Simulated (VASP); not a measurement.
## CdS: single point with PBE

The system is CdS.

```
Cd S
1.0
     4.13600    0.00000    0.00000
    -2.06800    3.58188    0.00000
     0.00000    0.00000    6.75328
Cd S
2 2
Direct
  0.33333 0.66667 0.00065
  0.66667 0.33333 0.50065
  0.33333 0.66667 0.37635
  0.66667 0.33333 0.87635
```

```
Program                : VASP 6.6.1
Task                   : single point
Functional             : PBE
Potentials or basis    : VASP PAW PBE potentials, release 64 (Cd, S)
Cutoff                 : 500 eV
k mesh                 : 8 × 8 × 5
Occupations            : gaussian, width 0.05 eV
Spin                   : no spin polarisation
Dipole correction      : no
Further INCAR settings : ALGO = Normal; EDIFF = 1e-06; NBANDS = 26
```

The pressure is 2.7 GPa and the band gap on the k mesh is 1.20 eV.

Stress tensor (GPa, compression positive):
```
2.72 0.00 0.00
0.00 2.72 0.00
0.00 0.00 2.58
```

Levels at points of the mesh, in eV from the valence-band top:
| k point | band 15 | band 16 | band 17 | band 18 | band 19 | band 20 | band 21 | band 22 |
| --- | --- | --- | --- | --- | --- | --- | --- | --- |
| (0.00, 0.00, 0.00) | -0.75 | -0.06 | 0.00 | 0.00 | 1.20 | 2.81 | 6.49 | 6.49 |
| (0.50, 0.00, 0.00) | -2.63 | -1.85 | -1.29 | -0.75 | 3.71 | 3.90 | 5.09 | 6.37 |

Wall time 76 s on 1 thread of Intel(R) Xeon(R) Processor (Emerald Rapids), with other jobs on the host, peak memory 0.23 GiB.
